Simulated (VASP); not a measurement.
Here is a VASP 6.6.1 calculation.

INCAR

```
PREC = Accurate ; ENCUT = 400
EDIFF = 1E-6 ; ISMEAR = -1
SIGMA = 0.1 ; LREAL = F
LASPH = T ; NELM = 120
ALGO = Normal ; ISIF = 2
LWAVE = F ; LCHARG = T
LDIPOL = T ; IDIPOL = 3
DIPOL = 0.5 0.5 0.500 ; GGA = PS
LELF = T ; LVHAR = T
LVACPOTAV = T ; NBANDS = 21
GGA_COMPAT = F ; NELMDL = -8
```

File KPOINTS:

```
regular mesh
0
Gamma
  4 4 1
```

The input POSCAR:

```
AlAs
1.0
    3.7454823945      0.0000000000      0.0000000000
    0.0000000000      3.7454823945      0.0000000000
    0.0000000000      0.0000000000     21.2969120000
Al As
3 3
Direct
    0.5000000000      0.5000000000      0.3756413136
    0.0000000000      0.0000000000      0.5000000000
    0.5000000000      0.5000000000      0.6243586864
    0.0000000000      0.0000000000      0.3756413136
    0.5000000000      0.5000000000      0.5000000000
    0.0000000000      0.0000000000      0.6243586864
```

Potentials or basis: VASP PAW PBE potentials, release 64 (Al, As).

Launch:

```console
$ cat potpaw_PBE.64/Al/POTCAR potpaw_PBE.64/As/POTCAR > POTCAR
$ mpirun -np 1 vasp_std > vasp.out
```

Question: What does it give for the band gap on the k mesh?

Answer: Zero (bands 12 and 13 overlap by 1.40 eV).

Question: Estimate the largest force.

Answer: 0.728 eV/Å.

Forces in eV/Å, atoms in the order of the input:
```
Al   0.000  0.000  0.728
Al   0.000  0.000  0.000
Al   0.000  0.000 -0.728
As   0.000  0.000 -0.108
As   0.000  0.000  0.000
As   0.000  0.000  0.108
```

Caveat: the k points lie up to 0.42 Å⁻¹ apart, too coarse for converged energies and pressures of a metal; the PAW data sets were made with another functional, which shifts forces and pressure a little.

Cost: the PBEsol single point behind this (6 atoms in its input) needed 40 s of wall time on one MPI rank of Intel Xeon Platinum 8259CL (Skylake/Cascade Lake). The host was shared with other jobs, which can slow a run.
